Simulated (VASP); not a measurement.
Set up this calculation in VASP 6.6.1, as the native input.

* Task: single point
* Functional: PBE
* Dispersion: D3(BJ)
* Potentials or basis: VASP PAW PBE potentials, release 64 (Si, O)
* Cutoff: 600 eV
* k mesh: 6 × 6 × 8
* Occupations: gaussian, width 0.05 eV
* Spin: no spin polarisation
* Dipole correction: no
* Further INCAR settings: ALGO = Normal; EDIFF = 1e-06; NBANDS = 25

The structure of SiO2 lies in POSCAR:

```
SiO2
1.0
    4.1807414203      0.0000000000      0.0000000000
    0.0000000000      4.1807414203      0.0000000000
    0.0000000000      0.0000000000      2.6656918421
Si O
2 4
Direct
    0.0000000000      0.0000000000      0.0000000000
    0.5000000000      0.5000000000      0.5000000000
    0.3062564778      0.3062564778      0.0000000000
    0.1937435222      0.8062564778      0.5000000000
    0.6937435222      0.6937435222      0.0000000000
    0.8062564778      0.1937435222      0.5000000000
```

One way to write it, as run:

INCAR

```
ALGO = Normal ; EDIFF = 1E-6
ENCUT = 600 ; GGA = PE
GGA_COMPAT = False ; ISIF = 2
ISMEAR = 0 ; IVDW = 12
LASPH = True ; LCHARG = True
LELF = True ; LREAL = False
LVHAR = True ; LWAVE = False
NBANDS = 25 ; NELM = 120
PREC = Accurate ; SIGMA = 0.05
```

KPOINTS

```
k-points
0
Gamma
  6 6 8
```

Potentials or basis: VASP PAW PBE potentials, release 64 (Si, O).

Command:

```sh
$ cat potpaw_PBE.64/Si/POTCAR potpaw_PBE.64/O/POTCAR > POTCAR
$ mpirun -np 1 vasp_std > vasp.out
```

Results of the run:

```yaml
Pressure: 5.5 GPa
Largest_force: 0.155 eV/Å
Band_gap_on_the_k_mesh: 5.61 eV
Dispersion_energy_per_atom: -0.240 eV
```

Caveat: three body term missing; the cell stands under pressure.

Run time: 51 s on 1 thread of Intel Xeon 8481C, on a shared host, peak memory 0.22 GiB.
